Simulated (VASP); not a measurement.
# Si62P (a cell with a defect): relaxation of the atoms with PBE

System: Si62P (a cell with a defect).

```
Si P
1.0
    10.86000    0.00000    0.00000
     0.00000   10.86000    0.00000
     0.00000    0.00000   10.86000
Si P
62 1
Direct
  0.50051 0.00485 0.00217
  0.62308 0.12220 0.12347
  0.74937 0.25203 0.00613
  0.87362 0.37094 0.12364
  0.75094 0.00246 0.24948
  0.87923 0.12670 0.37948
  0.00266 0.00328 0.00300
  0.12362 0.11826 0.12911
  0.24702 0.24813 0.00274
  0.38032 0.37874 0.12450
  0.50258 0.49797 0.99914
  0.62929 0.62187 0.12012
  0.74813 0.75203 0.99771
  0.87422 0.87653 0.11991
  0.25676 0.99741 0.25476
  0.37133 0.12493 0.37657
  0.50308 0.25349 0.25090
  0.61967 0.37555 0.37414
  0.74806 0.50303 0.24622
  0.88068 0.62602 0.37422
  0.50160 0.00308 0.49901
  0.62687 0.12622 0.62348
  0.75109 0.24841 0.50136
  0.87385 0.37721 0.62788
  0.75368 0.00149 0.74738
  0.87379 0.12136 0.87865
  0.12367 0.62345 0.12357
  0.24861 0.74882 0.99548
  0.37936 0.87611 0.12614
  0.00447 0.25003 0.24901
  0.12166 0.37279 0.37621
  0.24979 0.49746 0.24843
  0.37040 0.62129 0.37673
  0.50034 0.74897 0.24963
  0.62759 0.87577 0.37632
  0.99698 0.00113 0.49683
  0.12589 0.12358 0.62775
  0.24997 0.24521 0.49928
  0.37579 0.37690 0.62776
  0.50070 0.50498 0.49621
  0.62409 0.62082 0.62285
  0.74632 0.74748 0.50245
  0.87429 0.87861 0.62572
  0.25171 0.00358 0.74825
  0.37416 0.12767 0.87540
  0.49827 0.25793 0.74491
  0.62484 0.37548 0.87407
  0.75108 0.49983 0.75051
  0.87528 0.62396 0.87601
  0.99628 0.75057 0.24682
  0.12794 0.87927 0.37316
  0.99533 0.49521 0.49845
  0.12379 0.62542 0.62699
  0.24911 0.74771 0.50738
  0.37510 0.87546 0.62293
  0.00067 0.24977 0.75148
  0.24963 0.49573 0.74604
  0.37721 0.62662 0.87472
  0.50152 0.75374 0.74731
  0.62823 0.88000 0.87852
  0.99888 0.75167 0.74954
  0.12208 0.87282 0.87355
  0.99672 0.50336 0.00210
```

* Program: VASP 6.6.1
* Task: relaxation of the atoms
* Functional: PBE
* Potentials or basis: VASP PAW PBE potentials, release 64 (Si, P)
* Cutoff: 520 eV
* k mesh: 1 × 1 × 1
* Occupations: gaussian, width 0.02 eV
* Spin: collinear spin
* Dipole correction: no
* Charge: 2
* Further INCAR settings: LREAL = Auto; ALGO = Normal; EDIFF = 1e-06; IBRION = 2; EDIFFG = -0.03; NSW = 80; NELECT = 251.0

The energy gained by relaxing is 19.4 meV/atom, the ionic steps are 18 and the largest force after relaxing is 0.024 eV/Å. The net moment is 1.00 μB per cell and the site moments are Si +0.01, +0.00, +0.02 (each value once); P +0.06 μB. The valence electrons inside the program's atomic spheres are Si 1.68, 1.69, 1.66, 1.63, 1.70 (each value once); P 2.50.

Forces in eV/Å, atoms in the order of the input:
```
Si   0.002  0.006 -0.002
Si  -0.001 -0.003  0.003
Si   0.000  0.000  0.005
Si  -0.005  0.001  0.003
Si   0.004  0.000 -0.002
Si   0.006 -0.015 -0.002
Si   0.002  0.002 -0.002
Si   0.002 -0.006 -0.004
Si  -0.012  0.014 -0.016
Si  -0.006  0.002  0.003
Si  -0.006  0.001 -0.006
Si   0.000 -0.001  0.004
Si  -0.002 -0.001 -0.004
Si   0.013 -0.002 -0.005
Si   0.007 -0.007  0.002
Si  -0.005  0.004 -0.002
Si  -0.004 -0.001 -0.009
Si  -0.002  0.002  0.008
Si  -0.005 -0.006  0.002
Si   0.005  0.007  0.001
Si  -0.004  0.002 -0.003
Si   0.001 -0.001  0.007
Si  -0.001  0.002  0.001
Si   0.005  0.006 -0.001
Si   0.001  0.002 -0.004
Si  -0.003 -0.003  0.003
Si   0.001  0.001  0.006
Si   0.000  0.000  0.005
Si  -0.006 -0.007 -0.002
Si   0.003 -0.004 -0.002
Si   0.004  0.008  0.008
Si   0.001  0.000 -0.005
Si   0.008  0.003  0.000
Si  -0.005 -0.004 -0.013
Si  -0.004  0.003  0.005
Si   0.005  0.003  0.000
Si   0.000 -0.006 -0.010
Si  -0.003  0.000 -0.006
Si  -0.002 -0.001 -0.002
Si  -0.001  0.001 -0.003
Si  -0.002 -0.003  0.008
Si   0.001 -0.005 -0.005
Si   0.007 -0.005  0.004
Si   0.001 -0.005 -0.002
Si   0.003  0.008  0.009
Si  -0.001 -0.002 -0.007
Si   0.001  0.013  0.007
Si   0.002  0.000  0.001
Si  -0.010  0.010 -0.001
Si   0.003  0.006  0.006
Si   0.010  0.002  0.003
Si   0.002 -0.001 -0.003
Si   0.000  0.000  0.004
Si   0.001 -0.010  0.006
Si  -0.004 -0.013 -0.005
Si   0.015  0.008  0.009
Si  -0.007 -0.012  0.015
Si   0.005  0.006 -0.010
Si  -0.001 -0.011 -0.011
Si  -0.005 -0.002 -0.013
Si   0.003 -0.003  0.002
Si  -0.006  0.003  0.008
P   -0.012  0.011  0.012
```

The path:
```
step  energy change (eV)  largest force (eV/Å)  pressure (GPa)
   1              0.0000                1.5572           -0.14
   2             -1.0161                0.4884           -0.35
   3             -1.0177                0.4755           -0.35
   4             -1.1061                0.2630           -0.35
   5             -1.1227                0.2057           -0.35
   6             -1.1595                0.1690           -0.36
   7             -1.1692                0.1898           -0.36
   8             -1.1908                0.1121           -0.39
   9             -1.1958                0.1740           -0.40
  10             -1.2090                0.0724           -0.43
  11             -1.2105                0.0850           -0.44
  12             -1.2166                0.0673           -0.45
  13             -1.2168                0.0792           -0.46
  14             -1.2208                0.0558           -0.47
  15             -1.2212                0.0488           -0.47
  16             -1.2230                0.0331           -0.48
  17             -1.2230                0.0332           -0.48
  18             -1.2239                0.0241           -0.48
```

Final structure:
```
CELL_PARAMETERS angstrom
10.86000 0.00000 0.00000
0.00000 10.86000 0.00000
0.00000 0.00000 10.86000
ATOMIC_POSITIONS crystal
Si 0.49963 0.00066 0.00137
Si 0.62644 0.12719 0.12361
Si 0.75242 0.25408 0.99958
Si 0.87658 0.38274 0.12334
Si 0.74903 0.00224 0.25095
Si 0.87619 0.12730 0.37369
Si 0.99987 0.00033 0.00027
Si 0.12369 0.12891 0.12106
Si 0.25146 0.24897 0.99453
Si 0.37174 0.37654 0.12114
Si 0.50019 0.50041 0.00031
Si 0.62325 0.62643 0.12600
Si 0.74887 0.75164 0.00328
Si 0.87393 0.87723 0.12615
Si 0.25025 0.00140 0.24800
Si 0.37615 0.12419 0.37298
Si 0.49920 0.24990 0.24814
Si 0.62496 0.37538 0.37512
Si 0.74870 0.50357 0.25127
Si 0.87403 0.62618 0.37684
Si 0.50051 0.00004 0.49990
Si 0.62727 0.12444 0.62409
Si 0.75211 0.25014 0.50108
Si 0.87908 0.37665 0.62859
Si 0.75215 0.00138 0.74982
Si 0.87940 0.12892 0.87616
Si 0.11773 0.62380 0.12339
Si 0.24634 0.74808 0.99970
Si 0.37325 0.87401 0.12385
Si 0.00012 0.25422 0.24777
Si 0.12512 0.37507 0.37505
Si 0.24617 0.50001 0.24781
Si 0.37313 0.62399 0.37370
Si 0.49824 0.75119 0.25105
Si 0.62507 0.87530 0.37506
Si 0.99871 0.00091 0.50045
Si 0.12871 0.12479 0.62429
Si 0.25115 0.24936 0.49761
Si 0.37591 0.37164 0.62424
Si 0.49968 0.50161 0.50044
Si 0.62635 0.62424 0.62678
Si 0.74925 0.75125 0.50180
Si 0.87627 0.87411 0.62677
Si 0.25078 0.99802 0.74907
Si 0.37578 0.12433 0.87128
Si 0.50236 0.24927 0.74911
Si 0.62498 0.37502 0.87482
Si 0.75213 0.50011 0.75378
Si 0.87668 0.62365 0.88231
Si 0.99674 0.75156 0.25130
Si 0.12478 0.87554 0.37510
Si 0.99990 0.50052 0.50009
Si 0.12390 0.62148 0.62830
Si 0.25047 0.74866 0.50090
Si 0.37608 0.87343 0.62426
Si 0.00613 0.24965 0.74904
Si 0.25109 0.49455 0.74871
Si 0.37154 0.62104 0.87638
Si 0.49907 0.74843 0.74997
Si 0.62505 0.87552 0.87529
Si 0.00023 0.74809 0.75368
Si 0.12513 0.87527 0.87485
P 0.00168 0.49876 0.99843
```

Levels at points of the mesh, in eV from the Fermi level:
Spin up:
```csv
k point,band 123,band 124,band 125,band 126,band 127,band 128,band 129,band 130
"(0.00, 0.00, 0.00)",-0.82,-0.47,-0.46,-0.04,0.41,0.42,0.60,0.61
```
Spin down:
```csv
k point,band 122,band 123,band 124,band 125,band 126,band 127,band 128,band 129
"(0.00, 0.00, 0.00)",-1.32,-0.74,-0.45,-0.45,0.04,0.45,0.45,0.61
```

Wall time 19 min on 1 × NVIDIA H100 80GB with 1 thread of AMD EPYC 7R13 Processor (Zen 3) (shared host), peak memory 1.9 GiB.

Caveat: the k points lie up to 0.58 Å⁻¹ apart; the cell carries a net charge on a neutralising background, which shifts energy and pressure; the cell is charged against a uniform background, so pressure and absolute levels hang on convention.
